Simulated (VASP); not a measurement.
Here is a VASP 6.6.1 calculation.

The input INCAR:

```
  ALGO = Normal
  EDIFF = 1E-6
  ENCUT = 500
  GGA = PS
  GGA_COMPAT = False
  ISIF = 2
  ISMEAR = -1
  LASPH = True
  LCHARG = True
  LELF = True
  LREAL = False
  LVHAR = True
  LWAVE = False
  NBANDS = 17
  NELM = 120
  PREC = Accurate
  SIGMA = 0.02
```

The input KPOINTS:

```
k-points
0
Gamma
  4 4 4
```

Contents of POSCAR:

```
SnTe
1.0
    0.0000000000      3.5839840137      3.5839840137
    3.5839840137      0.0000000000      3.5839840137
    3.5839840137      3.5839840137      0.0000000000
Sn Te
1 1
Direct
    0.0000000000      0.0000000000      0.0000000000
    0.2500000000      0.2500000000      0.2500000000
```

Potentials or basis: VASP PAW PBE potentials, release 64 (Sn_d, Te).

Run with:

```bash
$ cat potpaw_PBE.64/Sn_d/POTCAR potpaw_PBE.64/Te/POTCAR > POTCAR
$ mpirun -np 1 vasp_std > vasp.out
```

**Question.** Predict the band gap on the k mesh.

**Answer.** Zero (bands 10 and 11 overlap by 0.02 eV).

**Question.** Predict the pressure.

**Answer.** -1.4 GPa.

Caveat: the k points lie up to 0.38 Å⁻¹ apart; the structure was generated, so it needn't be the stable form of SnTe; semilocal functionals underestimate gaps, and a narrow one can read as zero; the PAW data sets were made with another functional, which shifts forces and pressure a little; spin-orbit coupling is left out, which moves the levels of the heavy elements.

Time and hardware: the PBEsol single point behind this (2 atoms in its input) took 28 s of wall time on one MPI rank of Intel Xeon 8481C. The host was shared with other jobs, which can slow a run.
